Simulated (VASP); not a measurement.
## RaSe: single point with PBE

RaSe:

```
CELL_PARAMETERS angstrom
4.65286 0.00000 0.00000
-2.32643 4.02949 0.00000
0.00000 0.00000 4.24570
ATOMIC_POSITIONS crystal
Ra 0.00000 0.00000 0.00000
Se 0.66667 0.33333 0.50000
```

```
Program             : VASP 6.6.1
Task                : single point
Functional          : PBE
Potentials or basis : VASP PAW PBE potentials, release 64 (Ra_sv, Se)
Cutoff              : 500 eV
k mesh              : 6 × 6 × 6
Occupations         : gaussian, width 0.05 eV
Spin                : no spin polarisation
```

```
Pressure               : 0.1 GPa
Band gap on the k mesh : 1.70 eV
```

Levels at points of the mesh, in eV from the valence-band top:
| k point | band 6 | band 7 | band 8 | band 9 | band 10 | band 11 |
| --- | --- | --- | --- | --- | --- | --- |
| (0.00, 0.00, 0.00) | -0.70 | -0.70 | 0.00 | 1.70 | 2.29 | 5.35 |
| (0.50, 0.00, 0.00) | -2.03 | -0.60 | -0.40 | 2.23 | 5.10 | 5.53 |
| (0.00, 0.00, 0.50) | -2.50 | -0.63 | -0.63 | 3.94 | 3.94 | 4.40 |
| (0.50, 0.00, 0.50) | -1.51 | -1.13 | -1.11 | 3.34 | 4.61 | 6.93 |

Run time: 51 s on 1 thread of Intel Xeon 8259CL, with other jobs on the host, peak memory 0.22 GiB.

Caveat: spin-orbit coupling is left out, which moves the levels of the heavy elements.
